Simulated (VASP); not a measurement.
# SiO2 (P4_32_12) in VASP: further runs

SiO2 is run at these levels: LDA; tasks: single point.

Program: VASP 6.6.1. These are calculated values, not measurements. Logs are shortened: lines on timing, memory, paths and dates and some standing lists are left out, and cuts for length are marked.

## Step 1: The cell of the first run

Symmetry: P4_32_12, No. 96, tetragonal system. The conventional cell has a = 5.023 Å, b = 5.023 Å, c = 6.816 Å, α = 90.00°, β = 90.00°, γ = 90.00°. Within 2.1 Å of Si (site symmetry 2) lie 4 O at 1.61 to 1.63 Å. Within 2.1 Å of O (site symmetry 1) lie 2 Si at 1.61 to 1.63 Å.

## Step 2: Single point, LDA (biaxial strain in the a-b plane: +1.5 %)

Contents of INCAR:

```
SYSTEM = SiO2
PREC = Accurate
ENCUT = 520
EDIFF = 1E-6
ISMEAR = 0
SIGMA = 0.02
LREAL = .FALSE.
LASPH = .TRUE.
NELM = 100
ALGO = Normal
ISIF = 2
LWAVE = .FALSE.
LCHARG = .FALSE.
GGA = CA
NBANDS = 44
```

Contents of KPOINTS:

```
regular mesh
0
G
  6 6 4
  0 0 0
```

Contents of POSCAR:

```
SiO2
1.0
    5.0225709136      0.0000000000      0.0000000000
    0.0000000000      5.0225709136      0.0000000000
    0.0000000000      0.0000000000      6.8163960804
Si O
4 8
Direct
    0.1961473708      0.1961473708      0.0000000000
    0.3038526292      0.6961473708      0.7500000000
    0.6961473708      0.3038526292      0.2500000000
    0.8038526292      0.8038526292      0.5000000000
    0.6122954819      0.7375222713      0.6828354137
    0.3877045181      0.2624777287      0.1828354137
    0.7375222713      0.6122954819      0.3171645863
    0.2375222713      0.8877045181      0.9328354137
    0.2624777287      0.3877045181      0.8171645863
    0.1122954819      0.7624777287      0.5671645863
    0.8877045181      0.2375222713      0.0671645863
    0.7624777287      0.1122954819      0.4328354137
```

Potentials or basis: VASP PAW LDA potentials, release 64 (Si, O).

Started as:

```console
> cat potpaw_LDA.64/Si/POTCAR potpaw_LDA.64/O/POTCAR > POTCAR
> mpirun -np 1 vasp_std > vasp.out
```

OUTCAR:

```text
SYSTEM = SiO2
   PREC = Accurate
   ENCUT = 520
   EDIFF = 1E-6
   ISMEAR = 0
   LREAL = .FALSE.
   LASPH = .TRUE.
   NELM = 100
   ISIF = 2
   GGA = CA

 ion  position               nearest neighbor table
   1  0.196  0.196  0.000-   6 1.61   9 1.61   8 1.63  11 1.63   2 3.08   3 3.08   2 3.08   3 3.08

   2  0.304  0.696  0.750-   8 1.61  10 1.61   9 1.63   5 1.63   1 3.08   4 3.08   1 3.08   4 3.08

   3  0.696  0.304  0.250-  11 1.61  12 1.61   6 1.63   7 1.63   1 3.08   4 3.08   4 3.08   1 3.08

   4  0.804  0.804  0.500-   5 1.61   7 1.61  10 1.63  12 1.63   2 3.08   3 3.08   3 3.08   2 3.08

   5  0.612  0.738  0.683-   4 1.61   2 1.63
   6  0.388  0.262  0.183-   1 1.61   3 1.63
   7  0.738  0.612  0.317-   4 1.61   3 1.63
   8  0.238  0.888  0.933-   2 1.61   1 1.63
   9  0.262  0.388  0.817-   1 1.61   2 1.63
  10  0.112  0.762  0.567-   2 1.61   4 1.63
  11  0.888  0.238  0.067-   3 1.61   1 1.63
  12  0.762  0.112  0.433-   3 1.61   4 1.63

  LATTYP: Found a simple tetragonal cell.
 ALAT       =     5.0225709136
 C/A-ratio  =     1.3571527805

  Lattice vectors:

 A1 = (   5.0225709136,   0.0000000000,   0.0000000000)
 A2 = (   0.0000000000,   5.0225709136,   0.0000000000)
 A3 = (   0.0000000000,   0.0000000000,   6.8163960804)

Analysis of symmetry for initial positions (statically):
=====================================================================
 Subroutine PRICEL returns:
 Original cell was already a primitive cell.

 Routine SETGRP: Setting up the symmetry group for a
 simple tetragonal supercell.

 Subroutine GETGRP returns: Found  8 space group operations
 (whereof  2 operations were pure point group operations)
 out of a pool of 16 trial point group operations.

The static configuration has the point symmetry C_2 .
 The point group associated with its full space group is D_4 .

Analysis of symmetry for dynamics (positions and initial velocities):
=====================================================================
 Subroutine PRICEL returns:
 Original cell was already a primitive cell.

 Routine SETGRP: Setting up the symmetry group for a
 simple tetragonal supercell.

 Subroutine GETGRP returns: Found  8 space group operations
 (whereof  2 operations were pure point group operations)
 out of a pool of 16 trial point group operations.

The dynamic configuration has the point symmetry C_2 .
 The point group associated with its full space group is D_4 .

 Subroutine INISYM returns: Found  8 space group operations
 (whereof  2 operations are pure point group operations),
 and found     1 'primitive' translations

----------------------------------------------------------------------------------------

                                     Primitive cell

  volume of cell :     171.9519

  direct lattice vectors                    reciprocal lattice vectors
     5.022570914  0.000000000  0.000000000     0.199101221  0.000000000  0.000000000
     0.000000000  5.022570914  0.000000000     0.000000000  0.199101221  0.000000000
     0.000000000  0.000000000  6.816396080     0.000000000  0.000000000  0.146705090

  length of vectors
     5.022570914  5.022570914  6.816396080     0.199101221  0.199101221  0.146705090

  position of ions in fractional coordinates (direct lattice)
     0.196147371  0.196147371  0.000000000
     0.303852629  0.696147371  0.750000000
     0.696147371  0.303852629  0.250000000
     0.803852629  0.803852629  0.500000000
     0.612295482  0.737522271  0.682835414
     0.387704518  0.262477729  0.182835414
     0.737522271  0.612295482  0.317164586
     0.237522271  0.887704518  0.932835414
     0.262477729  0.387704518  0.817164586
     0.112295482  0.762477729  0.567164586
     0.887704518  0.237522271  0.067164586
     0.762477729  0.112295482  0.432835414

  ion indices of the primitive-cell ions
   primitive index   ion index
                 1           1
                 2           2
                 3           3
                 4           4
                 5           5
                 6           6
                 7           7
                 8           8
                 9           9
                10          10
                11          11
                12          12

----------------------------------------------------------------------------------------

 KPOINTS: regular mesh

Automatic generation of k-mesh.
 Grid dimensions read from file:
 generate k-points for:    6    6    4

 Generating k-lattice:

  Cartesian coordinates                     Fractional coordinates (reciprocal lattice)
     0.033183537  0.000000000  0.000000000     0.166666667  0.000000000  0.000000000
     0.000000000  0.033183537  0.000000000     0.000000000  0.166666667  0.000000000
     0.000000000  0.000000000  0.036676272     0.000000000  0.000000000  0.250000000

  Length of vectors
     0.033183537  0.033183537  0.036676272

  Shift w.r.t. Gamma in fractional coordinates (k-lattice)
     0.000000000  0.000000000  0.000000000

 Subroutine IBZKPT returns following result:
 ===========================================

 Found     30 irreducible k-points:

 Following reciprocal coordinates:
            Coordinates               Weight
  0.000000  0.000000  0.000000      1.000000
  0.166667  0.000000  0.000000      4.000000
  0.333333  0.000000  0.000000      4.000000
  0.500000  0.000000  0.000000      2.000000
  0.166667  0.166667  0.000000      4.000000
  0.333333  0.166667  0.000000      8.000000
[... 16 lines left out ...]
  0.333333  0.000000  0.500000      4.000000
  0.500000  0.000000  0.500000      2.000000
 [... further k-points ...]
   k-points           NKPTS =     30   k-points in BZ     NKDIM =     30   number of bands    NBANDS=     44
   number of dos      NEDOS =    301   number of ions     NIONS =     12
   total plane-waves  NPLWV =  86400
   dimension x,y,z NGX =    40 NGY =   40 NGZ =   54
   dimension x,y,z NGXF=    80 NGYF=   80 NGZF=  108
   ions per type =               4   8
   NGX,Y,Z   is equivalent  to a cutoff of  13.24, 13.24, 13.17 a.u.
   NGXF,Y,Z  is equivalent  to a cutoff of  26.48, 26.48, 26.34 a.u.
 SYSTEM =  SiO2
   PREC   = accura    normal or accurate (medium, high low for compatibility)
   ISTART =      0    job   : 0-new  1-cont  2-samecut
   ICHARG =      2    charge: 1-file 2-atom 10-const
   ISPIN  =      1    spin polarized calculation?
   LNONCOLLINEAR =      F non collinear calculations
   LSORBIT =      F    spin-orbit coupling
   LASPH  =      T    aspherical Exc in radial PAW
   ENCUT  =  520.0 eV  38.22 Ry    6.18 a.u.   9.34  9.34 12.67*2*pi/ulx,y,z
   NELM   =    100;   NELMIN=  2; NELMDL= -5     # of ELM steps
   EDIFF  = 0.1E-05   stopping-criterion for ELM
   LREAL  =      F    real-space projection
   EDIFFG = 0.1E-04   stopping-criterion for IOM
   NSW    =      0    number of steps for IOM
   IBRION =     -1    ionic relax: 0-MD 1-quasi-New 2-CG
   NFREE  =      0    steps in history (QN), initial steepest desc. (CG)
   ISIF   =      2    stress and relaxation
   ISYM   =      2    0-nonsym 1-usesym 2-fastsym
   POTIM  = 0.5000    time-step for ionic-motion
   TEBEG  =    0.0;   TEEND  =   0.0 temperature during run
   PSTRESS=    0.0 pullay stress
   NELECT =      64.0000    total number of electrons
   NUPDOWN=      -1.0000    fix difference up-down
   EMIN   =  10.00;   EMAX   =-10.00  energy-range for DOS
   EFERMI =   0.00;   METHOD = LEGACY
   ISMEAR =     0;   SIGMA  =   0.02  broadening in eV -4-tet -1-fermi 0-gaus
   EFERMI_NEDOS =   21; number of points for ismear=-14 and -15
   IALGO  =     38    algorithm
   IMIX   =      4    mixing-type and parameters
     AMIX     =   0.40;   BMIX     =  1.00
     AMIX_MAG =   1.60;   BMIX_MAG =  1.00
  volume/ion in A,a.u.               =      14.33        96.70
  Fermi-wavevector in a.u.,A,eV,Ry     =   1.177604  2.225348 18.867886  1.386750
  Thomas-Fermi vector in A             =   2.313947
   LORBIT       =      0    0 simple, 1 ext, 2 COOP (PROOUT), +10 PAW based schemes
   GGA     = CA    functional components
   LHFCALC =     F    Hartree Fock is set to
   AEXX    =    0.0000 exact exchange contribution
   IVDW    =     0    specifies the selected vdW correction
   LEPSILON=     F    determine dielectric tensor
   LRPA    =     F    only Hartree local field effects (RPA)
 non-spin polarized calculation
 Gauss-broadening in eV      SIGMA  =   0.02
  energy-cutoff  :      520.00
  volume of cell :      171.95
 maximum number of plane-waves:      4684
 NGX is ok and might be reduce to    40

 number of electron      64.0000010 magnetization

 Free energy of the ion-electron system (eV)
  ---------------------------------------------------
  ext. energy  EPLUGINS =         0.00000000
  ---------------------------------------------------
  free energy    TOTEN  =      -103.68774191 eV

  energy without entropy =     -103.68774191  energy(sigma->0) =     -103.68774191

 E-fermi :   0.0587     XC(G=0):  -9.0252

 val. band max:       -0.1089586682   @ k =   0.0000   0.0000   0.0000
 cond. band min:       5.3074559536   @ k =   0.0000   0.0000   0.0000
 fundamental gap:      5.4164146219
 Fermi energy:         0.0587081737

 k-point     1 :       0.0000    0.0000    0.0000
  band No.  band energies     occupation
      1     -19.2881      2.00000
      2     -18.3523      2.00000
      3     -18.3523      2.00000
      4     -17.1460      2.00000
      5     -17.1409      2.00000
      6     -17.1271      2.00000
[... 36 lines left out ...]
     43      10.9865      0.00000
     44      11.2162      0.00000
[... 1040 lines left out ...]
      4     -17.8252      2.00000
      5     -17.1527      2.00000
      6     -17.1527      2.00000
[... 36 lines left out ...]
     43      10.9152      0.00000
     44      10.9155      0.00000

 [... further k-points ...]

------------------------ aborting loop because EDIFF is reached ----------------------------------------

  FORCE on cell =-STRESS in cart. coord.  units (eV):
  Direction    XX          YY          ZZ          XY          YZ          ZX
  --------------------------------------------------------------------------------------
  -------------------------------------------------------------------------------------
  Total       -4.6644843     -4.6644843     -0.1525630      0.0000000      0.0000000     -0.0000000
  in kB      -43.4617535    -43.4617535     -1.4215197      0.0000000      0.0000000     -0.0000000
  external PRESSURE =     -29.4483422 kB  Pullay stress =       0.0000000 kB

 VOLUME and BASIS-vectors are now :
 -----------------------------------------------------------------------------
  energy-cutoff  :      520.00
  volume of cell :      171.95
      direct lattice vectors                 reciprocal lattice vectors
     5.022570914  0.000000000  0.000000000     0.199101221  0.000000000  0.000000000
     0.000000000  5.022570914  0.000000000     0.000000000  0.199101221  0.000000000
     0.000000000  0.000000000  6.816396080     0.000000000  0.000000000  0.146705090

 POSITION                                       TOTAL-FORCE (eV/Angst)
 -----------------------------------------------------------------------------------
      0.98516      0.98516      0.00000        -0.353322     -0.353322      0.000000
      1.52612      3.49645      5.11230         0.353322     -0.353322      0.000000
      3.49645      1.52612      1.70410        -0.353322      0.353322      0.000000
      4.03741      4.03741      3.40820         0.353322      0.353322      0.000000
      3.07530      3.70426      4.65448        -0.533248     -0.072842      0.202013
      1.94727      1.31831      1.24628         0.533248      0.072842      0.202013
      3.70426      3.07530      2.16192        -0.072842     -0.533248     -0.202013
      1.19297      4.45856      6.35858        -0.072842      0.533248      0.202013
      1.31831      1.94727      5.57012         0.072842      0.533248     -0.202013
      0.56401      3.82960      3.86602        -0.533248      0.072842     -0.202013
      4.45856      1.19297      0.45782         0.533248     -0.072842     -0.202013
      3.82960      0.56401      2.95038         0.072842     -0.533248      0.202013
 -----------------------------------------------------------------------------------
    total drift:                                0.000000     -0.000000      0.000000

  FREE ENERGIE OF THE ION-ELECTRON SYSTEM (eV)
  ---------------------------------------------------
  free  energy   TOTEN  =      -103.6877419088 eV

  energy  without entropy=     -103.6877419088  energy(sigma->0) =     -103.68774191
```

It took 92 s on 1 thread of Intel Xeon 6975P-C (Granite Rapids), shared host; peak memory 0.31 GiB.

Results:

- Free energy: -103.6877 eV
- Pressure: -2.9 GPa
- Largest force: 0.575 eV/Å
- Band gap on the k mesh: 5.42 eV

Forces on the atoms (eV/Å):
```
Si  -0.353 -0.353  0.000
Si   0.353 -0.353  0.000
Si  -0.353  0.353  0.000
Si   0.353  0.353  0.000
O   -0.533 -0.073  0.202
O    0.533  0.073  0.202
O   -0.073 -0.533 -0.202
O   -0.073  0.533  0.202
O    0.073  0.533 -0.202
O   -0.533  0.073 -0.202
O    0.533 -0.073 -0.202
O    0.073 -0.533  0.202
```

Levels at points of the mesh, in eV from the valence-band top:
| k point | band 29 | band 30 | band 31 | band 32 | band 33 | band 34 | band 35 | band 36 |
| --- | --- | --- | --- | --- | --- | --- | --- | --- |
| (0.00, 0.00, 0.00) | -0.71 | -0.31 | -0.31 | 0.00 | 5.42 | 8.46 | 8.46 | 9.03 |
| (0.50, 0.00, 0.00) | -0.63 | -0.63 | -0.52 | -0.52 | 7.44 | 7.44 | 8.86 | 8.86 |
| (0.50, 0.50, 0.00) | -0.59 | -0.59 | -0.53 | -0.53 | 8.39 | 8.39 | 8.50 | 8.50 |
| (0.00, 0.00, 0.50) | -0.54 | -0.54 | -0.42 | -0.42 | 6.68 | 6.68 | 9.04 | 9.04 |
| (0.50, 0.00, 0.50) | -0.92 | -0.92 | -0.18 | -0.18 | 7.77 | 7.77 | 8.65 | 8.65 |
| (0.50, 0.50, 0.50) | -0.59 | -0.59 | -0.59 | -0.59 | 8.86 | 8.86 | 8.86 | 8.86 |

Caveat: the cell differs from its parent crystal (biaxial strain in the a-b plane: +1.5 %).

(Part 1 of 2 ends here.)
